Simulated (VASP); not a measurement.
# SiC in VASP: further runs, part 2 of 2

VASP 6.6.1. The steps go on from the part before.

## 3. Relaxation of the atoms, PBE

This run uses another cell than the first one.

Input file INCAR:

```
SYSTEM = SiC
  PREC = Accurate
  ENCUT = 520
  EDIFF = 1E-7
  ISMEAR = 1
  SIGMA = 0.05
  LREAL = .FALSE.
  LASPH = .TRUE.
  NELM = 120
  ALGO = Normal
  ISIF = 2
  LWAVE = .FALSE.
  LCHARG = .FALSE.
  LDIPOL = .TRUE.
  IDIPOL = 3
  DIPOL = 0.5 0.5 0.500
  GGA = PE
  IBRION = 2
  NSW = 50
  EDIFFG = -0.03
  GGA_COMPAT = .FALSE.
  NELMIN = 4
  NELMDL = -8
```

Input file KPOINTS:

```
Automatic mesh
0
G
  6 6 1
  0 0 0
```

Input file POSCAR:

```
SiC
1.0
    3.0760000000      0.0000000000      0.0000000000
   -1.5380000000      2.6638941400      0.0000000000
    0.0000000000      0.0000000000     23.5154800000
Si C
4 4
Selective dynamics
Direct
    0.3333333333      0.6666666667      0.2976762541  F F F
    0.6666666667      0.3333333333      0.4050098063  F F F
    0.3333333333      0.6666666667      0.5123433585  T T T
    0.6666666667      0.3333333333      0.6196769107  T T T
    0.3333333333      0.6666666667      0.3803230893  F F F
    0.6666666667      0.3333333333      0.4876566415  F F F
    0.3333333333      0.6666666667      0.5949901937  T T T
    0.6666666667      0.3333333333      0.7023237459  T T T
```

Potentials or basis: VASP PAW PBE potentials, release 64 (Si, C).

Run with:

```
cat potpaw_PBE.64/Si/POTCAR potpaw_PBE.64/C/POTCAR > POTCAR
mpirun -np 1 vasp_std > vasp.out
```

OUTCAR:

```text
SYSTEM = SiC
   PREC = Accurate
   ENCUT = 520
   EDIFF = 1E-7
   ISMEAR = 1
   LREAL = .FALSE.
   LASPH = .TRUE.
   NELM = 120
   ISIF = 2
   GGA = PE
   IBRION = 2
   NSW = 50
   EDIFFG = -0.03
   NELMIN = 4
   NELMDL = -8

 ion  position               nearest neighbor table
   1  0.333  0.667  0.298-   5 1.94   2 3.09   2 3.09   2 3.09
   2  0.667  0.333  0.405-   5 1.87   5 1.87   5 1.87   6 1.94   3 3.09   1 3.09   3 3.09   1 3.09
                             3 3.09   1 3.09
   3  0.333  0.667  0.512-   6 1.87   6 1.87   6 1.87   7 1.94   2 3.09   4 3.09   2 3.09   4 3.09
                             2 3.09   4 3.09
   4  0.667  0.333  0.620-   7 1.87   7 1.87   7 1.87   8 1.94   3 3.09   3 3.09   3 3.09
   5  0.333  0.667  0.380-   2 1.87   2 1.87   2 1.87   1 1.94
   6  0.667  0.333  0.488-   3 1.87   3 1.87   3 1.87   2 1.94
   7  0.333  0.667  0.595-   4 1.87   4 1.87   4 1.87   3 1.94
   8  0.667  0.333  0.702-   4 1.94

  LATTYP: Found a hexagonal cell.
 ALAT       =     3.0760000000
 C/A-ratio  =     7.6448244473

  Lattice vectors:

 A1 = (   3.0760000000,   0.0000000000,   0.0000000000)
 A2 = (  -1.5380000000,   2.6638941400,   0.0000000000)
[... 193 lines left out ...]
 cond. band min:       0.2178280950   @ k =   0.3333   0.0000   0.0000
 fundamental gap:      0.2045454418
 Fermi energy:         0.0547863282

 k-point     1 :       0.0000    0.0000    0.0000
  band No.  band energies     occupation
      1     -15.7184      2.00000
      2     -14.7695      2.00000
      3     -13.4629      2.00000
      4     -10.0919      2.00000
      5      -9.2129      2.00000
      6      -6.6592      2.00000
[... 492 lines left out ...]
--------------------------------------- Ionic step        9  -------------------------------------------

 number of electron      32.0000000 magnetization

 dipolmoment           0.000000      0.000000      0.141284 electrons x Angstroem

 Free energy of the ion-electron system (eV)
  ---------------------------------------------------
  ext. energy  EPLUGINS =         0.00000000
  ---------------------------------------------------
  free energy    TOTEN  =       -52.93735858 eV

  energy without entropy =      -52.93848442  energy(sigma->0) =      -52.93773386

 E-fermi :  -0.1306     XC(G=0):  -5.9291

 val. band max:       -0.1716978740   @ k =   0.3333   0.1667   0.0000
 cond. band min:       0.0258888926   @ k =   0.3333   0.3333   0.0000
 fundamental gap:      0.1975867666
 Fermi energy:        -0.1305854520

 k-point     1 :       0.0000    0.0000    0.0000
  band No.  band energies     occupation
      1     -15.5275      2.00000
      2     -14.7144      2.00000
      3     -13.3553      2.00000
      4     -10.2788      2.00000
      5      -9.1309      2.00000
      6      -6.6218      2.00000
[... 157 lines left out ...]
     20       3.5084      0.00000
     21       5.6481      0.00000

------------------------ aborting loop because EDIFF is reached ----------------------------------------

 vacuum level on the upper side and lower side of the slab       (xc-potential included)         1.515        -1.538

  FORCE on cell =-STRESS in cart. coord.  units (eV):
  Direction    XX          YY          ZZ          XY          YZ          ZX
  --------------------------------------------------------------------------------------
  -------------------------------------------------------------------------------------
  Total       -2.4734362     -2.4734362     -0.6537994      0.0000000      0.0000000      0.0000000
  in kB      -20.5662043    -20.5662043     -5.4362318      0.0000000      0.0000000      0.0000000
  external PRESSURE =     -15.5228801 kB  Pullay stress =       0.0000000 kB
[... 23 lines left out ...]
  FREE ENERGIE OF THE ION-ELECTRON SYSTEM (eV)
  ---------------------------------------------------
  free  energy   TOTEN  =       -52.9373585805 eV

  energy  without entropy=      -52.9384844240  energy(sigma->0) =      -52.93773386

 reached required accuracy - stopping structural energy minimisation

 vacuum level on the upper side and lower side of the slab         8.203         5.080
```

OSZICAR:

```text
N       E                     dE             d eps       ncg     rms          rms(c)
DAV:   1     0.181910605885E+03    0.18191E+03   -0.13059E+04   294   0.124E+03
DAV:   2    -0.363465398608E+02   -0.21826E+03   -0.21112E+03   429   0.232E+02
DAV:   3    -0.584935117330E+02   -0.22147E+02   -0.21765E+02   394   0.785E+01
[... 163 lines left out ...]
DAV:   2    -0.529373539148E+02   -0.23479E-04   -0.11659E-03   397   0.184E-01    0.389E-02
DAV:   3    -0.529373497913E+02    0.41234E-05   -0.20283E-04   373   0.105E-01    0.222E-02
DAV:   4    -0.529373565837E+02   -0.67923E-05   -0.27668E-05   344   0.458E-02    0.664E-03
DAV:   5    -0.529373585269E+02   -0.19432E-05   -0.69365E-06   387   0.166E-02    0.439E-03
DAV:   6    -0.529373585805E+02   -0.53612E-07   -0.21458E-07   285   0.328E-03
   9 F= -.52937359E+02 E0= -.52937734E+02  d E =-.869059E-03
```

Wall time 13 min (1 thread of Intel Xeon 8259CL, shared host); peak memory 0.32 GiB.

What came out:

```
Free energy               : -52.9374 eV
Energy gained by relaxing : 4.2 meV/atom
Ionic steps               : 9
Band gap on the k mesh    : zero (bands 16 and 17 overlap by 3.04 eV)
```

The path:
| step | energy change (eV) | largest force on free atoms (eV/Å) | pressure (GPa) |
| --- | --- | --- | --- |
| 1 | 0.0000 | 0.8862 | -1.18 |
| 2 | -0.0027 | 1.1097 | -1.14 |
| 3 | -0.0280 | 0.1647 | -1.19 |
| 4 | -0.0295 | 0.0974 | -1.21 |
| 5 | -0.0306 | 0.1194 | -1.25 |
| 6 | -0.0318 | 0.1245 | -1.31 |
| 7 | -0.0328 | 0.1353 | -1.43 |
| 8 | -0.0336 | 0.0441 | -1.51 |
| 9 | -0.0337 | 0.0057 | -1.55 |

Final structure:
```yaml
crystal:
  lattice:
    - [3.07600, 0.00000, 0.00000]
    - [-1.53800, 2.66389, 0.00000]
    - [0.00000, 0.00000, 23.51548]
  atoms:
    - { symbol: Si, position: [0.33333, 0.66667, 0.29768] }
    - { symbol: Si, position: [0.66667, 0.33333, 0.40501] }
    - { symbol: Si, position: [0.33333, 0.66667, 0.51410] }
    - { symbol: Si, position: [0.66667, 0.33333, 0.62216] }
    - { symbol: C, position: [0.33333, 0.66667, 0.38032] }
    - { symbol: C, position: [0.66667, 0.33333, 0.48766] }
    - { symbol: C, position: [0.33333, 0.66667, 0.59561] }
    - { symbol: C, position: [0.66667, 0.33333, 0.70372] }
```

Levels at points of the mesh, in eV from the Fermi level:
```tsv
k point	band 13	band 14	band 15	band 16	band 17	band 18
(0.00, 0.00, 0.00)	-0.39	-0.39	-0.32	2.62	2.62	3.18
(0.50, 0.00, 0.00)	-1.93	-1.81	-1.15	-0.90	-0.26	1.87
```

Caveat: the k points lie up to 0.39 Å⁻¹ apart, too coarse for converged energies and pressures of a metal.

The gap in the log of VASP goes by the Fermi energy; the results here count the filled bands.